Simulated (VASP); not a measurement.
# HfB2 (P6/mmm) in VASP: notebook

The runs below take HfB2 through single point, with PBE.

Program: VASP 6.6.1. These are calculated values, not measurements. Logs are shortened: lines on timing, memory, paths and dates and some standing lists are left out, and cuts for length are marked.

**1. The cell of the first run**

It takes space group P6/mmm (No. 191, hexagonal). The conventional cell has a = 3.140 Å, b = 3.140 Å, c = 3.480 Å, α = 90.00°, β = 90.00°, γ = 120.00°. Hf (site symmetry 6/mmm) has 12 B at 2.51 Å and 6 Hf at 3.14 Å within 3.3 Å. B (site symmetry -6m2) has 3 B at 1.81 Å within 2.4 Å.

**2. Single point, PBE**

File INCAR:

```
PREC = Accurate ; ENCUT = 500
EDIFF = 1E-6 ; ISMEAR = 0
SIGMA = 0.1 ; LREAL = F
LASPH = T ; NELM = 120
ALGO = Normal ; ISIF = 2
LWAVE = F ; LCHARG = F
GGA = PE ; NBANDS = 15
GGA_COMPAT = F
```

File KPOINTS:

```
Automatic mesh
0
Gamma
  12 12 10
```

File POSCAR:

```
HfB2
1.0
    3.1400000000      0.0000000000      0.0000000000
   -1.5700000000      2.7193197679      0.0000000000
    0.0000000000      0.0000000000      3.4800000000
Hf B
1 2
Direct
    0.0000000000      0.0000000000      0.0000000000
    0.3333333333      0.6666666667      0.5000000000
    0.6666666667      0.3333333333      0.5000000000
```

Potentials or basis: VASP PAW PBE potentials, release 64 (Hf_pv, B).

Started as:

```
> cat potpaw_PBE.64/Hf_pv/POTCAR potpaw_PBE.64/B/POTCAR > POTCAR
> mpirun -np 1 vasp_std > vasp.out
```

OUTCAR:

```text
PREC = Accurate
   ENCUT = 500
   EDIFF = 1E-6
   ISMEAR = 0
   LREAL = F
   LASPH = T
   NELM = 120
   ISIF = 2
   GGA = PE

 ion  position               nearest neighbor table
   1  0.000  0.000  0.000-   2 2.51   3 2.51   2 2.51   3 2.51   3 2.51   3 2.51   2 2.51   2 2.51
                             3 2.51   3 2.51   2 2.51   2 2.51
   2  0.333  0.667  0.500-   3 1.81   3 1.81   3 1.81   1 2.51   1 2.51   1 2.51   1 2.51   1 2.51
                             1 2.51
   3  0.667  0.333  0.500-   2 1.81   2 1.81   2 1.81   1 2.51   1 2.51   1 2.51   1 2.51   1 2.51
                             1 2.51

  LATTYP: Found a hexagonal cell.
 ALAT       =     3.1400000000
 C/A-ratio  =     1.1082802548

  Lattice vectors:

 A1 = (   3.1400000000,   0.0000000000,   0.0000000000)
 A2 = (  -1.5700000000,   2.7193197679,   0.0000000000)
 A3 = (   0.0000000000,   0.0000000000,   3.4800000000)

Analysis of symmetry for initial positions (statically):
=====================================================================
 Subroutine PRICEL returns:
 Original cell was already a primitive cell.

 Routine SETGRP: Setting up the symmetry group for a
 hexagonal supercell.

 Subroutine GETGRP returns: Found 24 space group operations
 (whereof 24 operations were pure point group operations)
 out of a pool of 24 trial point group operations.

The static configuration has the point symmetry D_6h.

Analysis of symmetry for dynamics (positions and initial velocities):
=====================================================================
 Subroutine PRICEL returns:
 Original cell was already a primitive cell.

 Routine SETGRP: Setting up the symmetry group for a
 hexagonal supercell.

 Subroutine GETGRP returns: Found 24 space group operations
 (whereof 24 operations were pure point group operations)
 out of a pool of 24 trial point group operations.

The dynamic configuration has the point symmetry D_6h.

 Subroutine INISYM returns: Found 24 space group operations
 (whereof 24 operations are pure point group operations),
 and found     1 'primitive' translations

----------------------------------------------------------------------------------------

                                     Primitive cell

  volume of cell :      29.7146

  direct lattice vectors                    reciprocal lattice vectors
     3.140000000  0.000000000  0.000000000     0.318471338  0.183869512  0.000000000
    -1.570000000  2.719319768  0.000000000     0.000000000  0.367739025  0.000000000
     0.000000000  0.000000000  3.480000000     0.000000000  0.000000000  0.287356322

  length of vectors
     3.140000000  3.140000000  3.480000000     0.367739025  0.367739025  0.287356322

  position of ions in fractional coordinates (direct lattice)
     0.000000000  0.000000000  0.000000000
     0.333333333  0.666666667  0.500000000
     0.666666667  0.333333333  0.500000000

  ion indices of the primitive-cell ions
   primitive index   ion index
                 1           1
                 2           2
                 3           3

----------------------------------------------------------------------------------------

 KPOINTS: Automatic mesh

Automatic generation of k-mesh.
 Grid dimensions read from file:
 generate k-points for:   12   12   10

 Generating k-lattice:

  Cartesian coordinates                     Fractional coordinates (reciprocal lattice)
     0.026539278  0.015322459  0.000000000     0.083333333  0.000000000  0.000000000
     0.000000000  0.030644919  0.000000000     0.000000000  0.083333333  0.000000000
     0.000000000  0.000000000  0.028735632     0.000000000  0.000000000  0.100000000

  Length of vectors
     0.030644919  0.030644919  0.028735632

  Shift w.r.t. Gamma in fractional coordinates (k-lattice)
     0.000000000  0.000000000  0.000000000

 Subroutine IBZKPT returns following result:
 ===========================================

 Found    114 irreducible k-points:

 Following reciprocal coordinates:
            Coordinates               Weight
  0.000000  0.000000  0.000000      1.000000
  0.083333  0.000000  0.000000      6.000000
  0.166667  0.000000  0.000000      6.000000
  0.250000  0.000000  0.000000      6.000000
  0.333333  0.000000  0.000000      6.000000
  0.416667  0.000000  0.000000      6.000000
[... 16 lines left out ...]
  0.250000  0.000000  0.100000     12.000000
  0.333333  0.000000  0.100000     12.000000
 [... further k-points ...]
   k-points           NKPTS =    114   k-points in BZ     NKDIM =    114   number of bands    NBANDS=     15
   number of dos      NEDOS =    301   number of ions     NIONS =      3
   total plane-waves  NPLWV =  16128
   dimension x,y,z NGX =    24 NGY =   24 NGZ =   28
   dimension x,y,z NGXF=    48 NGYF=   48 NGZF=   56
   ions per type =               1   2
   NGX,Y,Z   is equivalent  to a cutoff of  12.71, 12.71, 13.38 a.u.
   NGXF,Y,Z  is equivalent  to a cutoff of  25.41, 25.41, 26.75 a.u.
 SYSTEM =  unknown system
   PREC   = accura    normal or accurate (medium, high low for compatibility)
   ISTART =      0    job   : 0-new  1-cont  2-samecut
   ICHARG =      2    charge: 1-file 2-atom 10-const
   ISPIN  =      1    spin polarized calculation?
   LNONCOLLINEAR =      F non collinear calculations
   LSORBIT =      F    spin-orbit coupling
   LASPH  =      T    aspherical Exc in radial PAW
   ENCUT  =  500.0 eV  36.75 Ry    6.06 a.u.   5.72  5.72  6.34*2*pi/ulx,y,z
   NELM   =    120;   NELMIN=  2; NELMDL= -5     # of ELM steps
   EDIFF  = 0.1E-05   stopping-criterion for ELM
   LREAL  =      F    real-space projection
   EDIFFG = 0.1E-04   stopping-criterion for IOM
   NSW    =      0    number of steps for IOM
   IBRION =     -1    ionic relax: 0-MD 1-quasi-New 2-CG
   NFREE  =      0    steps in history (QN), initial steepest desc. (CG)
   ISIF   =      2    stress and relaxation
   ISYM   =      2    0-nonsym 1-usesym 2-fastsym
   POTIM  = 0.5000    time-step for ionic-motion
   TEBEG  =    0.0;   TEEND  =   0.0 temperature during run
   PSTRESS=    0.0 pullay stress
   NELECT =      16.0000    total number of electrons
   NUPDOWN=      -1.0000    fix difference up-down
   EMIN   =  10.00;   EMAX   =-10.00  energy-range for DOS
   EFERMI =   0.00;   METHOD = LEGACY
   ISMEAR =     0;   SIGMA  =   0.10  broadening in eV -4-tet -1-fermi 0-gaus
   EFERMI_NEDOS =   21; number of points for ismear=-14 and -15
   IALGO  =     38    algorithm
   IMIX   =      4    mixing-type and parameters
     AMIX     =   0.40;   BMIX     =  1.00
     AMIX_MAG =   1.60;   BMIX_MAG =  1.00
  volume/ion in A,a.u.               =       9.90        66.84
  Fermi-wavevector in a.u.,A,eV,Ry     =   1.331860  2.516850 24.134693  1.773850
  Thomas-Fermi vector in A             =   2.460838
   LORBIT       =      0    0 simple, 1 ext, 2 COOP (PROOUT), +10 PAW based schemes
   GGA     = PE    functional components
   LHFCALC =     F    Hartree Fock is set to
   AEXX    =    0.0000 exact exchange contribution
   IVDW    =     0    specifies the selected vdW correction
   LEPSILON=     F    determine dielectric tensor
   LRPA    =     F    only Hartree local field effects (RPA)
 non-spin polarized calculation
 Gauss-broadening in eV      SIGMA  =   0.10
  energy-cutoff  :      500.00
  volume of cell :       29.71
 maximum number of plane-waves:       770
 NGX is ok and might be reduce to    24

 number of electron      15.9999998 magnetization

 Free energy of the ion-electron system (eV)
  ---------------------------------------------------
  ext. energy  EPLUGINS =         0.00000000
  ---------------------------------------------------
  free energy    TOTEN  =       -26.40220951 eV

  energy without entropy =      -26.40026397  energy(sigma->0) =      -26.40123674

 E-fermi :   7.8176     XC(G=0): -12.5967

 val. band max:        7.6374195462   @ k =   0.1667   0.1667   0.2000
 cond. band min:       7.8226541062   @ k =   0.0833   0.0833   0.3000
 fundamental gap:      0.1852345600
 Fermi energy:         7.8176262945

 k-point     1 :       0.0000    0.0000    0.0000
  band No.  band energies     occupation
      1     -22.9644      2.00000
      2     -22.4680      2.00000
      3     -22.4680      2.00000
      4      -6.0829      2.00000
      5       4.6668      2.00000
      6       4.7734      2.00000
      7       4.7734      2.00000
      8       4.8897      2.00000
      9      11.6963      0.00000
     10      11.6963      0.00000
     11      12.3311      0.00000
     12      12.3311      0.00000
     13      12.6627      0.00000
     14      12.6627      0.00000
     15      12.6644      0.00000

 k-point     2 :       0.0833    0.0000    0.0000
  band No.  band energies     occupation
      1     -22.9556      2.00000
      2     -22.5223      2.00000
      3     -22.4800      2.00000
      4      -5.9327      2.00000
      5       4.3466      2.00000
      6       4.7602      2.00000
      7       4.7644      2.00000
      8       4.8182      2.00000
      9      11.2172      0.00000
     10      11.5910      0.00000
     11      11.6508      0.00000
     12      11.8834      0.00000
     13      13.1505      0.00000
     14      13.4923      0.00000
     15      13.7810      0.00000

 k-point     3 :       0.1667    0.0000    0.0000
  band No.  band energies     occupation
      1     -22.9315      2.00000
      2     -22.6681      2.00000
      3     -22.5127      2.00000
      4      -5.4986      2.00000
      5       3.3308      2.00000
      6       4.4475      2.00000
      7       4.7116      2.00000
      8       5.1770      2.00000
      9      10.1185      0.00000
     10      11.3204      0.00000
     11      11.3547      0.00000
     12      12.0216      0.00000
     13      13.6232      0.00000
     14      14.6339      0.00000
     15      14.8064      0.00000
[... 343 lines left out ...]
 k-point    23 :       0.2500    0.0000    0.1000
  band No.  band energies     occupation
      1     -22.9239      2.00000
      2     -22.8571      2.00000
      3     -22.5546      2.00000
      4      -4.6997      2.00000
      5       2.0431      2.00000
      6       3.7804      2.00000
      7       4.5172      2.00000
      8       5.6286      2.00000
      9       9.5930      0.00000
     10      10.4715      0.00000
     11      11.6038      0.00000
     12      12.3231      0.00000
     13      13.9547      0.00000
     14      15.1958      0.00000
     15      16.7007      0.00000

 k-point    24 :       0.3333    0.0000    0.1000
  band No.  band energies     occupation
      1     -23.0436      2.00000
      2     -22.8886      2.00000
      3     -22.5982      2.00000
      4      -3.8568      2.00000
      5       0.7362      2.00000
      6       3.7633      2.00000
      7       4.2822      2.00000
      8       5.2655      2.00000
      9       9.9083      0.00000
     10      10.7095      0.00000
     11      11.1232      0.00000
     12      12.5834      0.00000
     13      14.2805      0.00000
     14      16.0618      0.00000
     15      18.5996      0.00000

 [... further k-points ...]
[... 5 lines left out ...]
  --------------------------------------------------------------------------------------
  -------------------------------------------------------------------------------------
  Total        0.1638270      0.1638270      0.2209311      0.0000000      0.0000000      0.0000000
  in kB        8.8333783      8.8333783     11.9123709      0.0000000      0.0000000      0.0000000
  external PRESSURE =       9.8597092 kB  Pullay stress =       0.0000000 kB

 VOLUME and BASIS-vectors are now :
 -----------------------------------------------------------------------------
  energy-cutoff  :      500.00
  volume of cell :       29.71
      direct lattice vectors                 reciprocal lattice vectors
     3.140000000  0.000000000  0.000000000     0.318471338  0.183869512  0.000000000
    -1.570000000  2.719319768  0.000000000     0.000000000  0.367739025  0.000000000
     0.000000000  0.000000000  3.480000000     0.000000000  0.000000000  0.287356322

 POSITION                                       TOTAL-FORCE (eV/Angst)
 -----------------------------------------------------------------------------------
      0.00000      0.00000      0.00000        -0.000000      0.000000     -0.000000
     -0.00000      1.81288      1.74000        -0.000000      0.000000     -0.000000
      1.57000      0.90644      1.74000         0.000000     -0.000000      0.000000
 -----------------------------------------------------------------------------------
    total drift:                               -0.000000      0.000000      0.000000

  FREE ENERGIE OF THE ION-ELECTRON SYSTEM (eV)
  ---------------------------------------------------
  free  energy   TOTEN  =       -26.4022095060 eV

  energy  without entropy=      -26.4002639698  energy(sigma->0) =      -26.40123674
```

Wall time 30 s (1 thread of Intel Xeon 8481C, shared host); peak memory 0.18 GiB.

What came out:

```
Free energy            : -26.4022 eV
Pressure               : 1.0 GPa
Band gap on the k mesh : zero (bands 8 and 9 overlap by 1.31 eV)
```

Stress tensor (GPa, compression positive):
```
0.88 0.00 0.00
0.00 0.88 0.00
0.00 0.00 1.19
```

Caveat: spin-orbit coupling is left out, which moves the levels of the heavy elements.

**3. Single point, PBE**

File INCAR:

```
SYSTEM = HfB2
ALGO = Normal ; EDIFF = 1E-6
ENCUT = 500 ; GGA = PE
GGA_COMPAT = .False. ; ISIF = 2
ISMEAR = 0 ; LASPH = .True.
LCHARG = .False. ; LREAL = .False.
LWAVE = .False. ; NBANDS = 15
NELM = 120 ; PREC = Accurate
SIGMA = 0.1
```

File KPOINTS:

```
k-points
0
Gamma
  12 12 10
  0 0 0
```

POSCAR is that of step 2.

Potentials or basis: VASP PAW PBE potentials, release 64 (Hf_pv, B).

Started as:

```
> cat potpaw_PBE.64/Hf_pv/POTCAR potpaw_PBE.64/B/POTCAR > POTCAR
> mpirun -np 1 vasp_std > vasp.out
```

OUTCAR:

```text
SYSTEM = HfB2
   EDIFF = 1E-6
   ENCUT = 500
   GGA = PE
   ISIF = 2
   ISMEAR = 0
   LASPH = .True.
   LREAL = .False.
   NELM = 120
   PREC = Accurate

 ion  position               nearest neighbor table
   1  0.000  0.000  0.000-   2 2.51   3 2.51   2 2.51   3 2.51   3 2.51   3 2.51   2 2.51   2 2.51
                             3 2.51   3 2.51   2 2.51   2 2.51
   2  0.333  0.667  0.500-   3 1.81   3 1.81   3 1.81   1 2.51   1 2.51   1 2.51   1 2.51   1 2.51
                             1 2.51
   3  0.667  0.333  0.500-   2 1.81   2 1.81   2 1.81   1 2.51   1 2.51   1 2.51   1 2.51   1 2.51
                             1 2.51

  LATTYP: Found a hexagonal cell.
 ALAT       =     3.1400000000
 C/A-ratio  =     1.1082802548

  Lattice vectors:

 A1 = (   3.1400000000,   0.0000000000,   0.0000000000)
 A2 = (  -1.5700000000,   2.7193197679,   0.0000000000)
 A3 = (   0.0000000000,   0.0000000000,   3.4800000000)

Analysis of symmetry for initial positions (statically):
=====================================================================
 Subroutine PRICEL returns:
 Original cell was already a primitive cell.

 Routine SETGRP: Setting up the symmetry group for a
 hexagonal supercell.

 Subroutine GETGRP returns: Found 24 space group operations
[... 179 lines left out ...]
      3     -22.4680      2.00000
      4      -6.0829      2.00000
      5       4.6668      2.00000
      6       4.7734      2.00000
      7       4.7734      2.00000
      8       4.8897      2.00000
      9      11.6963      0.00000
     10      11.6963      0.00000
     11      12.3311      0.00000
     12      12.3311      0.00000
     13      12.6627      0.00000
     14      12.6627      0.00000
[... 401 lines left out ...]
      2     -22.8886      2.00000
      3     -22.5982      2.00000
      4      -3.8568      2.00000
      5       0.7362      2.00000
      6       3.7633      2.00000
      7       4.2822      2.00000
      8       5.2655      2.00000
      9       9.9083      0.00000
     10      10.7095      0.00000
     11      11.1232      0.00000
     12      12.5834      0.00000
     13      14.2805      0.00000
     14      16.0618      0.00000
     15      18.5996      0.00000

 [... further k-points ...]
[... 5 lines left out ...]
  --------------------------------------------------------------------------------------
  -------------------------------------------------------------------------------------
  Total        0.1638270      0.1638270      0.2209311      0.0000000      0.0000000      0.0000000
  in kB        8.8333783      8.8333783     11.9123709      0.0000000      0.0000000      0.0000000
  external PRESSURE =       9.8597092 kB  Pullay stress =       0.0000000 kB

 VOLUME and BASIS-vectors are now :
 -----------------------------------------------------------------------------
  energy-cutoff  :      500.00
  volume of cell :       29.71
      direct lattice vectors                 reciprocal lattice vectors
     3.140000000  0.000000000  0.000000000     0.318471338  0.183869512  0.000000000
    -1.570000000  2.719319768  0.000000000     0.000000000  0.367739025  0.000000000
     0.000000000  0.000000000  3.480000000     0.000000000  0.000000000  0.287356322

 POSITION                                       TOTAL-FORCE (eV/Angst)
 -----------------------------------------------------------------------------------
      0.00000      0.00000      0.00000        -0.000000      0.000000     -0.000000
     -0.00000      1.81288      1.74000        -0.000000      0.000000     -0.000000
      1.57000      0.90644      1.74000         0.000000     -0.000000      0.000000
 -----------------------------------------------------------------------------------
    total drift:                               -0.000000      0.000000      0.000000

  FREE ENERGIE OF THE ION-ELECTRON SYSTEM (eV)
  ---------------------------------------------------
  free  energy   TOTEN  =       -26.4022095060 eV

  energy  without entropy=      -26.4002639698  energy(sigma->0) =      -26.40123674
```

stdout:

```text
POSCAR found type information on POSCAR HfB
 POSCAR found :  2 types and       3 ions
 scaLAPACK will be used
 LDA part: xc-table for (Slater+PW92), standard interpolation
 POSCAR, INCAR and KPOINTS ok, starting setup
 FFT: planning ... GRIDC
 FFT: planning ... GRID_SOFT
 FFT: planning ... GRID
 WAVECAR not read
 entering main loop
```

It took 46 s on 1 thread of Intel Xeon 8481C, shared host; peak memory 0.18 GiB.

Results:

```yaml
Free_energy: -26.4022 eV
Pressure: 1.0 GPa
Band_gap_on_the_k_mesh: zero (bands 8 and 9 overlap by 1.31 eV)
```

Caveat: spin-orbit coupling is left out, which moves the levels of the heavy elements.

The gap in the log of VASP goes by the Fermi energy; the results here count the filled bands.